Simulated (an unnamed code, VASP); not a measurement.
MgI2: VASP beside the unnamed code

```xyz
3
Lattice="4.0555 0.0000 0.0000 -2.0277 3.5122 0.0000 0.0000 0.0000 6.7396" Properties=species:S:1:pos:R:3 pbc="T T T"
I     2.0277    1.1707    5.0547
I     0.0000    2.3414    1.6849
Mg    0.0000    0.0000    0.0000
```

Alike in both runs: task single point; functional r2SCAN; k mesh 8 × 8 × 4; occupations fermi-dirac, width 0.05 eV; no spin polarisation.

```csv
,VASP,unnamed code
version,VASP 6.6.1,unnamed code
potentials or method,"VASP PAW PBE potentials, release 64 (I, Mg)",unnamed-code PAW
plane-wave cutoff (eV),520,500
valence electrons in the cell,16,44
```

The unnamed code gave:

* gap on the k mesh at the Fermi level (eV): 4.16
* least direct gap on the mesh (eV): 4.77
* pressure (GPa): 2.4
* traceless stress, the component that is largest in VASP (GPa): -0.60
* rms of the force components (eV/Å): 0.007

**Question.** Which values does VASP return?

**Answer.** gap on the k mesh at the Fermi level (eV): 4.13; least direct gap on the mesh (eV): 4.74; pressure (GPa): 2.3; traceless stress, the component that is largest in VASP (GPa): -0.60; rms of the force components (eV/Å): 0.016.

VASP's potentials were made for PBE, not for r2SCAN. Atom by atom the forces differ by 0.009 eV/Å (rms over components). The functional is the same, so the differences come from potentials, cutoffs and numerics. VASP's potentials hold 16 valence electrons a cell and the unnamed code's 44, so a difference there can come from the potentials and not from the codes.

Neither program's run includes spin-orbit coupling.

Run times:

|  | VASP | unnamed code |
| --- | --- | --- |
| wall time | not given | 24 s |
| run on | 1 core | 2 threads |
| processor | Intel Xeon Platinum 8259CL (Skylake/Cascade Lake) | Intel Xeon at 2.5 GHz (Skylake/Cascade Lake) |
| launch command | `mpirun -np 1 vasp_std > vasp.out` | `dft run input.yaml --threads 2 --pin off --max-ram 5632MiB --backend cpu --events-out ev --progress --plain --runs-dir out` |

Each time is that of a single run on a host shared with other jobs, which can slow it. A time includes anything else that the run computed. The unnamed code was a development build.
